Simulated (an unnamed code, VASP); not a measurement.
**SnPt2Se3: VASP beside the unnamed code**

```xyz
6
Lattice="1.8060 1.0427 10.8450 -1.8060 1.0427 10.8450 0.0000 -2.0854 10.8450" Properties=species:S:1:pos:R:3 pbc="T T T"
Sn    0.0000    0.0000   16.2676
Pt    0.0000    0.0000   25.2024
Pt    0.0000    0.0000    7.3327
Se    0.0000    0.0000    0.0000
Se    0.0000    0.0000   12.8325
Se    0.0000    0.0000   19.7026
```

Change from the starting cell: species swapped into the NaCu3Te2 type (R-3m, No. 166).

Alike in both runs: functional PBE; k mesh 6 × 6 × 6; occupations gaussian, width 0.1 eV; no spin polarisation.

The unnamed code relaxed the structure, and its values are those at the end. VASP's run is a single point on that final structure, the one shown.

```csv
,VASP,unnamed code
version,VASP 6.6.1,unnamed code
potentials or method,"VASP PAW PBE potentials, release 64 (Sn_d, Pt, Se)","scalar-relativistic, plane waves, PAW"
plane-wave cutoff (eV),520,420
valence electrons in the cell,52,98
```

VASP gave:

| Item | Value |
| --- | --- |
| gap on the k mesh at the Fermi level (eV) | none |
| pressure (GPa) | 0.2 |
| rms of the force components (eV/Å) | 0.013 |

What did the unnamed code give for the same quantities?

gap on the k mesh at the Fermi level (eV): none; pressure (GPa): 0.2; rms of the force components (eV/Å): 0.014.

A gap of «none» marks a metal or a gap that the smearing closes. With one functional, cell and mesh, what is left measures potentials, basis and numerics. VASP's potentials hold 52 valence electrons a cell and the unnamed code's 98, so a difference there can come from the potentials and not from the codes.

Neither program's run includes spin-orbit coupling.

Run times:

|  | VASP | unnamed code |
| --- | --- | --- |
| wall time | not given | 12 min |
| run on | 1 core | 1 thread |
| processor | AMD EPYC 7R13 (Zen 3) | Intel Xeon at 2.5 GHz (Skylake/Cascade Lake) |
| launch command | `mpirun -np 1 vasp_std > vasp.out` | `dft run input.yaml --threads 1 --pin off --max-ram 2560MiB --backend cpu --events-out ev --progress --plain --runs-dir out` |

Each time is that of a single run on a shared host, so it is rough. The unnamed code's time covers its whole relaxation, of 21 steps. The unnamed code was a development build.
